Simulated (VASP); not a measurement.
Wanted: the native input for a VASP 6.6.1 run.

| Item | Value |
| --- | --- |
| Task | single point |
| Functional | PBEsol |
| Dispersion | D4 |
| Potentials or basis | VASP PAW PBE potentials, release 64 (Se, W_sv) |
| Cutoff | 400 eV |
| k mesh | 12 × 12 × 1 |
| Occupations | gaussian, width 0.04 eV |
| Spin | no spin polarisation |
| Dipole correction | yes |
| Further INCAR settings | ALGO = Normal; EDIFF = 1e-06; NBANDS = 20; NELMDL = -8 |

The structure of WSe2 lies in POSCAR:

```
WSe2
1.0
    3.3033699307      0.0000000000      0.0000000000
   -1.6516849654      2.8608022781      0.0000000000
    0.0000000000      0.0000000000     25.0400000000
Se W
2 1
Direct
    0.6666666667      0.3333333333      0.3063449405
    0.6666666667      0.3333333333      0.4387269148
    0.3333333333      0.6666666667      0.3724995469
```

These files were run (other wordings do the same):

INCAR

```
PREC     = Accurate       # precision mode
ENCUT    = 400            # plane-wave cutoff, eV
EDIFF    = 1E-6           # SCF threshold, eV
ISMEAR   = 0              # smearing method
SIGMA    = 0.04           # smearing width, eV
LREAL    = F              # projectors in reciprocal space
LASPH    = T              # aspherical terms in the spheres
NELM     = 120            # most SCF steps
ALGO     = Normal         # electronic algorithm
ISIF     = 2              # what is computed and relaxed
LWAVE    = F              # write WAVECAR
LCHARG   = F              # write CHGCAR
LDIPOL   = T            
IDIPOL   = 3            
DIPOL    = 0.5 0.5 0.373
GGA      = PS             # functional
IVDW     = 13             # dispersion correction
NBANDS   = 20             # bands
GGA_COMPAT= F            
NELMDL   = -8
```

KPOINTS

```
Automatic mesh
0
Gamma
  12 12 1
```

Potentials or basis: VASP PAW PBE potentials, release 64 (Se, W_sv).

Command:

```bash
$ cat potpaw_PBE.64/Se/POTCAR potpaw_PBE.64/W_sv/POTCAR > POTCAR
$ mpirun -np 1 vasp_std > vasp.out
```

It gave:

- Largest force: 0.078 eV/Å
- Band gap on the k mesh: 1.55 eV
- Dispersion energy per atom: -0.189 eV

Caveat: the PAW data sets were made with another functional, which shifts forces and pressure a little; spin-orbit coupling is left out, which moves the levels of the heavy elements.

It took 2.2 min on 1 thread of AMD EPYC 7R43 64-Core Processor (Zen 3), with other jobs on the host, peak memory 0.28 GiB.
